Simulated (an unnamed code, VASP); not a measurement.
# Na2Sb: VASP beside the unnamed code

The input INCAR:

```
  PREC = Accurate
  ENCUT = 600
  EDIFF = 1E-6
  ISMEAR = 0
  SIGMA = 0.1
  LREAL = False
  LASPH = True
  NELM = 100
  ALGO = Fast
  ISIF = 3
  LWAVE = False
  LCHARG = False
  GGA = PE
  IBRION = 2
  NSW = 100
  EDIFFG = -0.01
```

File KPOINTS:

```
regular mesh
0
Gamma
  10 10 14
```

POSCAR

```
Na2Sb
1.0
    5.4114708000      0.0000000000      0.0000000000
    0.0000000000      5.4114708000      0.0000000000
    0.0000000000      0.0000000000      3.4569058000
Na Sb
2 1
Direct
    0.5000000000      0.0000000000      0.5000000000
    0.0000000000      0.5000000000      0.5000000000
    0.0000000000      0.0000000000      0.0000000000
```

Input for the unnamed code:

```yaml
crystal:
  lattice:
    - [5.4114708, 0.0, 0.0]
    - [0.0, 5.4114708, 0.0]
    - [0.0, 0.0, 3.4569058]
  atoms:
    - { symbol: Na, position: [0.5, 0.0, 0.5] }
    - { symbol: Na, position: [0.0, 0.5, 0.5] }
    - { symbol: Sb, position: [0.0, 0.0, 0.0] }
basis:
  ecutwfc: 420
kpoints:
  mp_grid: { grid: [10, 10, 14] }
hamiltonian:
  xc: pbe
scf:
  occupations: { method: gaussian, width: 0.1 }
output:
  forces: true
  stress: true
  eigenvalues: true
  write_density: true
  write_potential: true
  elf: true
  volumetric_format: npy
relax:
  adjacent_minimum: "off"
  f_tol: 0.01
  max_steps: 80
  cell: { stress_tol: 0.05 }
```

Alike in both runs: task relaxation of cell and atoms; functional PBE; k mesh 10 × 10 × 14; occupations gaussian, width 0.1 eV; no spin polarisation.

|  | VASP | unnamed code |
| --- | --- | --- |
| version | VASP 6.6.1 | unnamed code |
| potentials or method | VASP PAW PBE potentials, release 64 (Na_pv, Sb) | scalar-relativistic, plane waves, PAW |
| plane-wave cutoff (eV) | 600 | 420 |
| valence electrons in the cell | 19 | 33 |

|  | VASP | unnamed code | unnamed code less VASP |
| --- | --- | --- | --- |
| gap on the k mesh at the Fermi level, each at its own relaxed structure (eV) | none | none | - |
| relaxed volume (Å³/atom) | 33.78 | 33.74 | -0.039 |
| relaxed length of the cell vector where the two differ most in proportion (Å) | 3.459 | 3.457 | -0.0019 |

A gap of «none» marks a metal or a gap that the smearing closes. VASP's potentials hold 19 valence electrons a cell and the unnamed code's 33, so a difference there can come from the potentials and not from the codes.

Neither program's run includes spin-orbit coupling.

Run times:

|  | VASP | unnamed code |
| --- | --- | --- |
| wall time | not given | 38 s |
| run on | 1 core | 1 thread |
| processor | Intel Xeon 8259CL | Arm Neoverse V2 |
| launch command | `mpirun -np 1 vasp_std > vasp.out` | `dft run input.yaml --threads 1 --pin off --max-ram 3072MiB --backend cpu --events-out ev --progress --plain --runs-dir out` |

Each time is that of a single run on a shared host, so it is rough. The unnamed code's time covers its whole relaxation, of 2 steps. The unnamed code was a development build. These times show the scale of the cost.
